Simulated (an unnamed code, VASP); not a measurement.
**Two plane-wave programs on Na2Y**

```
Na Y
1.0
    -4.12965    4.12965    3.28432
     4.12965   -4.12965    3.28432
     4.12965    4.12965   -3.28432
Na Y
4 2
Direct
  0.64248 0.14248 0.78496
  0.14248 0.35752 0.50000
  0.35752 0.85752 0.21504
  0.85752 0.64248 0.50000
  0.25000 0.25000 0.00000
  0.75000 0.75000 0.00000
```

Alike in both runs: functional PBE; k mesh 4 × 4 × 4; occupations gaussian, width 0.1 eV; no spin polarisation.

The unnamed code relaxed the structure, and its values are those at the end. VASP's run is a single point on that final structure, the one shown.

```csv
,VASP,unnamed code
version,VASP 6.6.1,unnamed code
potentials or method,"VASP PAW PBE potentials, release 64 (Na_pv, Y_sv)","scalar-relativistic, plane waves, PAW"
plane-wave cutoff (eV),520,420
valence electrons in the cell,50,58
```

```csv
,VASP,unnamed code,unnamed code less VASP
gap on the k mesh at the Fermi level (eV),none,none,-
pressure (GPa),0.0,0.0,+0.01
```

A gap of «none» marks a metal or a gap that the smearing closes. With one functional, cell and mesh, what is left measures potentials, basis and numerics. VASP's potentials hold 50 valence electrons a cell and the unnamed code's 58, so a difference there can come from the potentials and not from the codes.

How long it took:

|  | unnamed code | VASP |
| --- | --- | --- |
| wall time | 12 s | not given |
| run on | 1 thread | 1 core |
| processor | AMD EPYC 9B45 (Zen 5) | Intel Xeon 6975P-C (Granite Rapids) |
| launch command | `dft run input.yaml --threads 1 --pin off --max-ram 2560MiB --backend cpu --events-out ev --progress --plain --runs-dir out` | `mpirun -np 1 vasp_std > vasp.out` |

Each time is that of a single run on a host shared with other jobs, which can slow it. The unnamed code's time covers its whole relaxation, of 9 steps. The unnamed code was a development build.
